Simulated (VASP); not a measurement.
# Co4Ge (P6/mmm) in VASP: single point with PBE

Aim: the single point of Co4Ge with PBE.

Program: VASP 6.6.1. These are calculated values, not measurements. Logs are shortened: lines on timing, memory, paths and dates and some standing lists are left out, and cuts for length are marked.

## 1. The cell of the first run

Symmetry: P6/mmm, No. 191, hexagonal system. The conventional cell has a = 3.770 Å, b = 3.770 Å, c = 6.967 Å, α = 90.00°, β = 90.00°, γ = 120.00°. Within 3.0 Å of Co (site symmetry 6mm) lie 1 Ge at 2.25 Å and 7 Co at 2.47 to 2.50 Å. Within 2.9 Å of Co (site symmetry -6m2) lie 9 Co at 2.18 to 2.50 Å. Within 3.0 Å of Ge (site symmetry 6/mmm) lie 2 Co at 2.25 Å.

The cell was generated, and may not be a known phase.

## 2. Single point, PBE, collinear spin, ferromagnetic start

Input file INCAR:

```
PREC     = Accurate       # precision mode
ENCUT    = 690            # plane-wave cutoff, eV
EDIFF    = 1E-6           # SCF threshold, eV
ISMEAR   = 0              # smearing method
SIGMA    = 0.1            # smearing width, eV
LREAL    = F              # projectors in reciprocal space
LASPH    = T              # aspherical terms in the spheres
NELM     = 200            # most SCF steps
ALGO     = Normal         # electronic algorithm
ISIF     = 2              # what is computed and relaxed
LWAVE    = F              # write WAVECAR
LCHARG   = F              # write CHGCAR
ISPIN    = 2              # spin polarisation
MAGMOM   = 3 3 3 3 0      # initial moments
LORBIT   = 11             # projections on sites
LMAXMIX  = 4              # l up to which the mixer works
GGA      = PE             # functional
NBANDS   = 53             # bands
GGA_COMPAT= F
```

Input file KPOINTS:

```
regular mesh
0
Gamma
  6 6 4
```

Input file POSCAR:

```
Co4Ge
1.0
    3.7701907083     -0.0000000028      0.0000000000
   -1.8850953517      3.2650809320      0.0000000000
    0.0000000000      0.0000000000      6.9674660366
Co Ge
4 1
Direct
    0.0000000000      0.0000000000      0.6774828499
    0.0000000000      0.0000000000      0.3225171501
    0.3333333333      0.6666666667      0.5000000000
    0.6666666667      0.3333333333      0.5000000000
    0.0000000000      0.0000000000      0.0000000000
```

Potentials or basis: VASP PAW PBE potentials, release 64 (Co_sv, Ge_d).

On the command line:

```
cat potpaw_PBE.64/Co_sv/POTCAR potpaw_PBE.64/Ge_d/POTCAR > POTCAR
mpirun -np 1 vasp_std > vasp.out
```

OUTCAR:

```text
PREC = Accurate
   ENCUT = 690
   EDIFF = 1E-6
   ISMEAR = 0
   LREAL = F
   LASPH = T
   NELM = 200
   ISIF = 2
   ISPIN = 2
   LORBIT = 11
   GGA = PE

 ion  position               nearest neighbor table
   1  0.000  0.000  0.677-   5 2.25   2 2.47   4 2.50   3 2.50   4 2.50   3 2.50   4 2.50   3 2.50

   2  0.000  0.000  0.323-   5 2.25   1 2.47   4 2.50   3 2.50   4 2.50   3 2.50   4 2.50   3 2.50

   3  0.333  0.667  0.500-   4 2.18   4 2.18   4 2.18   1 2.50   2 2.50   2 2.50   1 2.50   2 2.50
                             1 2.50
   4  0.667  0.333  0.500-   3 2.18   3 2.18   3 2.18   1 2.50   2 2.50   1 2.50   2 2.50   1 2.50
                             2 2.50
   5  0.000  0.000  0.000-   1 2.25   2 2.25

  LATTYP: Found a hexagonal cell.
 ALAT       =     3.7701907083
 C/A-ratio  =     1.8480407427

  Lattice vectors:

 A1 = (   3.7701907083,  -0.0000000028,   0.0000000000)
 A2 = (  -1.8850953517,   3.2650809320,   0.0000000000)
 A3 = (   0.0000000000,   0.0000000000,   6.9674660366)

Analysis of symmetry for initial positions (statically):
=====================================================================
 Subroutine PRICEL returns:
 Original cell was already a primitive cell.

 Routine SETGRP: Setting up the symmetry group for a
 hexagonal supercell.

 Subroutine GETGRP returns: Found 24 space group operations
 (whereof 24 operations were pure point group operations)
 out of a pool of 24 trial point group operations.

The static configuration has the point symmetry D_6h.

Analysis of symmetry for dynamics (positions and initial velocities):
=====================================================================
 Subroutine PRICEL returns:
 Original cell was already a primitive cell.

 Routine SETGRP: Setting up the symmetry group for a
 hexagonal supercell.

 Subroutine GETGRP returns: Found 24 space group operations
 (whereof 24 operations were pure point group operations)
 out of a pool of 24 trial point group operations.

The dynamic configuration has the point symmetry D_6h.

Analysis of structural, dynamic, and magnetic symmetry:
=====================================================================
 Subroutine PRICEL returns:
 Original cell was already a primitive cell.

 Routine SETGRP: Setting up the symmetry group for a
 hexagonal supercell.

 Subroutine GETGRP returns: Found 24 space group operations
 (whereof 24 operations were pure point group operations)
 out of a pool of 24 trial point group operations.

The overall configuration has the point symmetry D_6h.

 Subroutine INISYM returns: Found 24 space group operations
 (whereof 24 operations are pure point group operations),
 and found     1 'primitive' translations

----------------------------------------------------------------------------------------

                                     Primitive cell

  volume of cell :      85.7694

  direct lattice vectors                    reciprocal lattice vectors
     3.770190708 -0.000000003  0.000000000     0.265238572  0.153135561  0.000000000
    -1.885095352  3.265080932  0.000000000     0.000000000  0.306271122  0.000000000
     0.000000000  0.000000000  6.967466037     0.000000000  0.000000000  0.143524202

  length of vectors
     3.770190708  3.770190708  6.967466037     0.306271122  0.306271122  0.143524202

  position of ions in fractional coordinates (direct lattice)
     0.000000000  0.000000000  0.677482850
     0.000000000  0.000000000  0.322517150
     0.333333333  0.666666667  0.500000000
     0.666666667  0.333333333  0.500000000
     0.000000000  0.000000000  0.000000000

  ion indices of the primitive-cell ions
   primitive index   ion index
                 1           1
                 2           2
                 3           3
                 4           4
                 5           5

----------------------------------------------------------------------------------------

 KPOINTS: regular mesh

Automatic generation of k-mesh.
 Grid dimensions read from file:
 generate k-points for:    6    6    4

 Generating k-lattice:

  Cartesian coordinates                     Fractional coordinates (reciprocal lattice)
     0.044206429  0.025522593  0.000000000     0.166666667  0.000000000  0.000000000
     0.000000000  0.051045187  0.000000000     0.000000000  0.166666667  0.000000000
     0.000000000  0.000000000  0.035881050     0.000000000  0.000000000  0.250000000

  Length of vectors
     0.051045187  0.051045187  0.035881050

  Shift w.r.t. Gamma in fractional coordinates (k-lattice)
     0.000000000  0.000000000  0.000000000

 Subroutine IBZKPT returns following result:
 ===========================================

 Found     21 irreducible k-points:

 Following reciprocal coordinates:
            Coordinates               Weight
  0.000000  0.000000  0.000000      1.000000
  0.166667 -0.000000  0.000000      6.000000
  0.333333 -0.000000  0.000000      6.000000
  0.500000 -0.000000  0.000000      3.000000
  0.166667  0.166667  0.000000      6.000000
  0.333333  0.166667  0.000000     12.000000
[... 13 lines left out ...]
  0.333333  0.166667  0.500000     12.000000
  0.333333  0.333333  0.500000      2.000000
   k-points           NKPTS =     21   k-points in BZ     NKDIM =     21   number of bands    NBANDS=     53
   number of dos      NEDOS =    301   number of ions     NIONS =      5
   total plane-waves  NPLWV =  61440
   dimension x,y,z NGX =    32 NGY =   32 NGZ =   60
   dimension x,y,z NGXF=    64 NGYF=   64 NGZF=  120
   ions per type =               4   1
   NGX,Y,Z   is equivalent  to a cutoff of  14.11, 14.11, 14.32 a.u.
   NGXF,Y,Z  is equivalent  to a cutoff of  28.22, 28.22, 28.63 a.u.
 SYSTEM =  unknown system
   PREC   = accura    normal or accurate (medium, high low for compatibility)
   ISTART =      0    job   : 0-new  1-cont  2-samecut
   ICHARG =      2    charge: 1-file 2-atom 10-const
   ISPIN  =      2    spin polarized calculation?
   LNONCOLLINEAR =      F non collinear calculations
   LSORBIT =      F    spin-orbit coupling
   LASPH  =      T    aspherical Exc in radial PAW
   ENCUT  =  690.0 eV  50.71 Ry    7.12 a.u.   8.08  8.08 14.92*2*pi/ulx,y,z
   NELM   =    200;   NELMIN=  2; NELMDL= -5     # of ELM steps
   EDIFF  = 0.1E-05   stopping-criterion for ELM
   LREAL  =      F    real-space projection
   EDIFFG = 0.1E-04   stopping-criterion for IOM
   NSW    =      0    number of steps for IOM
   IBRION =     -1    ionic relax: 0-MD 1-quasi-New 2-CG
   NFREE  =      0    steps in history (QN), initial steepest desc. (CG)
   ISIF   =      2    stress and relaxation
   ISYM   =      2    0-nonsym 1-usesym 2-fastsym
   POTIM  = 0.5000    time-step for ionic-motion
   TEBEG  =    0.0;   TEEND  =   0.0 temperature during run
   PSTRESS=    0.0 pullay stress
   NELECT =      82.0000    total number of electrons
   NUPDOWN=      -1.0000    fix difference up-down
   EMIN   =  10.00;   EMAX   =-10.00  energy-range for DOS
   EFERMI =   0.00;   METHOD = LEGACY
   ISMEAR =     0;   SIGMA  =   0.10  broadening in eV -4-tet -1-fermi 0-gaus
   EFERMI_NEDOS =   21; number of points for ismear=-14 and -15
   IALGO  =     38    algorithm
   IMIX   =      4    mixing-type and parameters
     AMIX     =   0.40;   BMIX     =  1.00
     AMIX_MAG =   1.60;   BMIX_MAG =  1.00
  volume/ion in A,a.u.               =      17.15       115.76
  Fermi-wavevector in a.u.,A,eV,Ry     =   1.612756  3.047667 35.388519  2.600983
  Thomas-Fermi vector in A             =   2.707935
   LORBIT       =     11    0 simple, 1 ext, 2 COOP (PROOUT), +10 PAW based schemes
   GGA     = PE    functional components
   LHFCALC =     F    Hartree Fock is set to
   AEXX    =    0.0000 exact exchange contribution
   IVDW    =     0    specifies the selected vdW correction
   LEPSILON=     F    determine dielectric tensor
   LRPA    =     F    only Hartree local field effects (RPA)
 spin polarized calculation
 Gauss-broadening in eV      SIGMA  =   0.10
  energy-cutoff  :      690.00
  volume of cell :       85.77
 maximum number of plane-waves:      3542
   NGX = 17   NGY = 17   NGZ = 29

 number of electron      82.0000000 magnetization      12.0000000

 number of electron      81.9999965 magnetization       5.6831331

 Free energy of the ion-electron system (eV)
  ---------------------------------------------------
  ext. energy  EPLUGINS =         0.00000000
  ---------------------------------------------------
  free energy    TOTEN  =       -29.45459446 eV

  energy without entropy =      -29.42495361  energy(sigma->0) =      -29.43977404

 E-fermi :   6.2143     XC(G=0): -10.9396

 val. band max:        6.2046737893   @ k =   0.3333  -0.0000   0.2500
 cond. band min:       6.2254374481   @ k =   0.3333  -0.0000   0.0000
 fundamental gap:      0.0207636588
 Fermi energy:         6.2142986989

 spin component 1

 k-point     1 :       0.0000    0.0000    0.0000
  band No.  band energies     occupation
      1     -89.8509      1.00000
      2     -89.7132      1.00000
      3     -89.2602      1.00000
      4     -89.2514      1.00000
      5     -53.2822      1.00000
      6     -53.2822      1.00000
[... 1165 lines left out ...]
     52      14.4866      0.00000
     53      14.4866      0.00000
 Fermi energy:         6.2142986989

 spin component 2

 k-point     1 :       0.0000    0.0000    0.0000
  band No.  band energies     occupation
      1     -87.8367      1.00000
      2     -87.6884      1.00000
      3     -87.6241      1.00000
      4     -87.6171      1.00000
      5     -51.3740      1.00000
      6     -51.3740      1.00000
[... 1165 lines left out ...]
     52      14.7101      0.00000
     53      14.7101      0.00000

------------------------ aborting loop because EDIFF is reached ----------------------------------------

  FORCE on cell =-STRESS in cart. coord.  units (eV):
  Direction    XX          YY          ZZ          XY          YZ          ZX
  --------------------------------------------------------------------------------------
  -------------------------------------------------------------------------------------
  Total       -0.3362192     -0.3362192     -0.2066391     -0.0000000      0.0000000      0.0000000
  in kB       -6.2805971     -6.2805971     -3.8600321     -0.0000000      0.0000000      0.0000000
  external PRESSURE =      -5.4737421 kB  Pullay stress =       0.0000000 kB

 VOLUME and BASIS-vectors are now :
 -----------------------------------------------------------------------------
  energy-cutoff  :      690.00
  volume of cell :       85.77
      direct lattice vectors                 reciprocal lattice vectors
     3.770190708 -0.000000003  0.000000000     0.265238572  0.153135561  0.000000000
    -1.885095352  3.265080932  0.000000000     0.000000000  0.306271122  0.000000000
     0.000000000  0.000000000  6.967466037     0.000000000  0.000000000  0.143524202

 POSITION                                       TOTAL-FORCE (eV/Angst)
 -----------------------------------------------------------------------------------
      0.00000      0.00000      4.72034        -0.000000      0.000000     -0.025455
      0.00000      0.00000      2.24713        -0.000000      0.000000      0.025455
      0.00000      2.17672      3.48373         0.000000      0.000000      0.000000
      1.88510      1.08836      3.48373        -0.000000     -0.000000      0.000000
      0.00000      0.00000      0.00000        -0.000000      0.000000      0.000000
 -----------------------------------------------------------------------------------
    total drift:                                0.000000      0.000000      0.000000

  FREE ENERGIE OF THE ION-ELECTRON SYSTEM (eV)
  ---------------------------------------------------
  free  energy   TOTEN  =       -29.4545944597 eV

  energy  without entropy=      -29.4249536136  energy(sigma->0) =      -29.43977404

 total charge

# of ion       s       p       d       tot
------------------------------------------
    1        2.238   6.077   6.758  15.073
    2        2.238   6.077   6.758  15.073
    3        2.277   6.128   6.720  15.124
    4        2.277   6.128   6.720  15.124
    5        1.259   0.970  10.004  12.233
--------------------------------------------------
tot         10.289  25.380  36.959  72.628

 magnetization (x)

# of ion       s       p       d       tot
------------------------------------------
    1       -0.001  -0.004   1.362   1.356
    2       -0.001  -0.004   1.362   1.356
    3       -0.002  -0.012   1.658   1.644
    4       -0.002  -0.012   1.658   1.644
    5       -0.003  -0.107   0.005  -0.105
--------------------------------------------------
tot         -0.010  -0.140   6.045   5.895
```

It took 8 min on 1 thread of Intel Xeon Platinum 8375C at 2.90GHz (Ice Lake), shared host; peak memory 0.41 GiB.

Results:

```
Free energy                                           : -29.4546 eV
Pressure                                              : -0.5 GPa
Largest force                                         : 0.025 eV/Å
Net moment                                            : 5.68 μB per cell
Site moments                                          : Co +1.36, +1.64 (each value once); Ge -0.10 μB
Valence electrons inside the program's atomic spheres : Co 15.07, 15.12 (each value once); Ge 12.23
```

Forces on the atoms (eV/Å):
```
Co   0.000  0.000 -0.025
Co   0.000  0.000  0.025
Co   0.000  0.000  0.000
Co   0.000  0.000  0.000
Ge   0.000  0.000  0.000
```

Levels at points of the mesh, in eV from the Fermi level:
Spin up:
```csv
k point,band 40,band 41,band 42,band 43,band 44,band 45,band 46,band 47,band 48,band 49
"(0.00, 0.00, 0.00)",-1.03,-0.97,-0.97,-0.70,-0.70,3.60,3.60,4.74,6.92,7.92
"(0.50, 0.00, 0.00)",-1.32,-0.65,-0.47,-0.30,-0.24,0.39,1.24,1.58,1.84,4.69
"(0.00, 0.00, 0.50)",-0.88,-0.88,-0.70,-0.70,0.19,1.20,3.72,3.72,7.86,8.32
"(0.50, 0.00, 0.50)",-0.70,-0.58,-0.47,-0.31,-0.30,0.16,0.87,2.57,3.28,3.56
```
Spin down:
| k point | band 34 | band 35 | band 36 | band 37 | band 38 | band 39 | band 40 | band 41 | band 42 | band 43 |
| --- | --- | --- | --- | --- | --- | --- | --- | --- | --- | --- |
| (0.00, 0.00, 0.00) | -0.49 | -0.39 | -0.39 | -0.12 | 0.30 | 0.30 | 0.45 | 0.68 | 0.68 | 0.97 |
| (0.50, 0.00, 0.00) | -0.70 | -0.55 | -0.49 | -0.46 | -0.34 | -0.20 | 0.02 | 0.62 | 1.23 | 1.36 |
| (0.00, 0.00, 0.50) | -0.64 | -0.38 | -0.38 | 0.45 | 0.50 | 0.50 | 0.60 | 0.60 | 0.96 | 0.96 |
| (0.50, 0.00, 0.50) | -0.70 | -0.66 | -0.49 | -0.48 | -0.37 | -0.19 | 0.50 | 0.79 | 0.86 | 1.36 |
